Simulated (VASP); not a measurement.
# MnS: single point with PBEsol

The system is MnS.

```
Mn S
1.0
     0.00000    2.94319    2.94319
     2.94319    0.00000    2.94319
     2.94319    2.94319    0.00000
Mn S
1 1
Direct
  0.00000 0.00000 0.00000
  0.75000 0.75000 0.75000
```

```yaml
Program: VASP 6.6.1
Task: single point
Functional: PBEsol
Potentials_or_basis: VASP PAW PBE potentials, release 64 (Mn_pv, S)
Cutoff: 520 eV
k_mesh: 16 × 16 × 16
Occupations: gaussian, width 0.15 eV
Spin: no spin polarisation
Dipole_correction: no
Further_INCAR_settings: ALGO = Normal; EDIFF = 1e-07; NBANDS = 16
```

```json
{"Pressure": "-23.3 GPa", "Band gap on the k mesh": "zero (an odd number of electrons rules out a gap without spin polarisation)"}
```

Levels at points of the mesh, in eV from the Fermi level:
| k point | band 7 | band 8 | band 9 | band 10 | band 11 | band 12 | band 13 | band 14 |
| --- | --- | --- | --- | --- | --- | --- | --- | --- |
| (0.00, 0.00, 0.00) | -3.07 | -0.29 | -0.29 | 1.34 | 1.54 | 1.54 | 1.54 | 6.60 |
| (0.50, 0.00, 0.00) | -2.97 | -0.21 | -0.21 | -0.21 | 0.84 | 0.84 | 3.49 | 6.82 |
| (0.50, 0.50, 0.00) | -2.96 | -0.57 | -0.14 | -0.07 | 0.13 | 0.13 | 3.76 | 5.13 |

It took 2.9 min on 1 thread of Intel Xeon 8259CL (shared host), peak memory 0.25 GiB.

Caveat: the cell stands under tension; the PAW data sets were made with another functional, which shifts forces and pressure a little; an odd number of electrons without spin polarisation forces a metal; a magnetic or distorted state may lie lower; the run has no spin polarisation; semilocal functionals often make such compounds metallic where correlation or magnetic order opens a gap, which also shifts bond lengths. With open d or f shells a metallic result of PBEsol can be an artefact of self-interaction; +U or a hybrid may open a gap.
